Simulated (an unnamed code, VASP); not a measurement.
**Two plane-wave programs on AlGa3N4**

INCAR

```
SYSTEM = AlGa3N4
ALGO = Normal ; EDIFF = 1E-6
ENCUT = 520 ; ISIF = 2
ISMEAR = 0 ; LASPH = .True.
LCHARG = .False. ; LREAL = .False.
LWAVE = .False. ; NBANDS = 41
NELM = 80 ; PREC = Accurate
SIGMA = 0.05
```

KPOINTS

```
k-points
0
Gamma
  6 6 6
  0 0 0
```

POSCAR

```
AlGa3N4
1.0
    4.4860217270      0.0684720205      0.0684720205
    0.0684720205      4.4860217270      0.0684720205
    0.0684720205      0.0684720205      4.4860217270
Al Ga N
1 3 4
Direct
    0.0000000000      0.0000000000      0.0000000000
    0.5000000000      0.5000000000      0.0000000000
    0.5000000000      0.0000000000      0.5000000000
    0.0000000000      0.5000000000      0.5000000000
    0.7548078379      0.7548078379      0.2451921621
    0.7548078379      0.2451921621      0.7548078379
    0.2451921621      0.7548078379      0.7548078379
    0.2451921621      0.2451921621      0.2451921621
```

Input for the unnamed code:

```yaml
crystal:
  lattice:
    - [4.486021727, 0.0684720205, 0.0684720205]
    - [0.0684720205, 4.486021727, 0.0684720205]
    - [0.0684720205, 0.0684720205, 4.486021727]
  atoms:
    - { symbol: Al, position: [0.0, 0.0, 0.0] }
    - { symbol: Ga, position: [0.5, 0.5, 0.0] }
    - { symbol: Ga, position: [0.5, 0.0, 0.5] }
    - { symbol: Ga, position: [0.0, 0.5, 0.5] }
    - { symbol: "N", position: [0.7548078379, 0.7548078379, 0.2451921621] }
    - { symbol: "N", position: [0.7548078379, 0.2451921621, 0.7548078379] }
    - { symbol: "N", position: [0.2451921621, 0.7548078379, 0.7548078379] }
    - { symbol: "N", position: [0.2451921621, 0.2451921621, 0.2451921621] }
basis:
  ecutwfc: 520.0
kpoints:
  mp_grid: { grid: [6, 6, 6] }
hamiltonian:
  xc: lda
  pseudopotentials: { kind: paw, paw: { folder: soft_1 } }
scf:
  occupations: { method: gaussian, width: 0.05 }
output:
  forces: true
  stress: true
  eigenvalues: true
```

Alike in both runs: task single point; functional LDA; k mesh 6 × 6 × 6; occupations gaussian, width 0.05 eV; no spin polarisation.

|  | VASP | unnamed code |
| --- | --- | --- |
| version | VASP 6.6.1 | unnamed code |
| potentials or method | VASP PAW LDA potentials, release 64 (Al, Ga_d, N), cutoff 520 eV | scalar-relativistic, plane waves, PAW |
| valence electrons in the cell | 62 | 62 |

The unnamed code gave:

```
gap on the k mesh at the Fermi level (eV)                     : 2.16
least direct gap on the mesh (eV)                             : 2.16
pressure (GPa)                                                : -6.8
traceless stress, the component that is largest in VASP (GPa) : -5.47
rms of the force components (eV/Å)                            : 0.165
```

Task: Estimate VASP's values.

Result: gap on the k mesh at the Fermi level (eV): 2.17; least direct gap on the mesh (eV): 2.17; pressure (GPa): -6.0; traceless stress, the component that is largest in VASP (GPa): -5.56; rms of the force components (eV/Å): 0.176.

LDA's correlation is that of Perdew and Zunger in VASP and of Perdew and Wang (1992) in the unnamed code. Atom by atom the forces differ by 0.016 eV/Å (rms over components).

Time and hardware:

|  | unnamed code | VASP |
| --- | --- | --- |
| wall time | 7.3 s | not given |
| run on | 2 threads | 1 core |
| processor | Arm Neoverse V2 | Intel Xeon Platinum 8259CL (Skylake/Cascade Lake) |
| launch command | `dft run input.yaml --threads 2 --pin off --max-ram 4096MiB --backend cpu --events-out ev --progress --plain --runs-dir out` | `mpirun -np 1 vasp_std > vasp.out` |

Each time is that of a single run on a host shared with other jobs, which can slow it. A time includes anything else that the run computed. The unnamed code was a development build. These times show the scale of the cost.
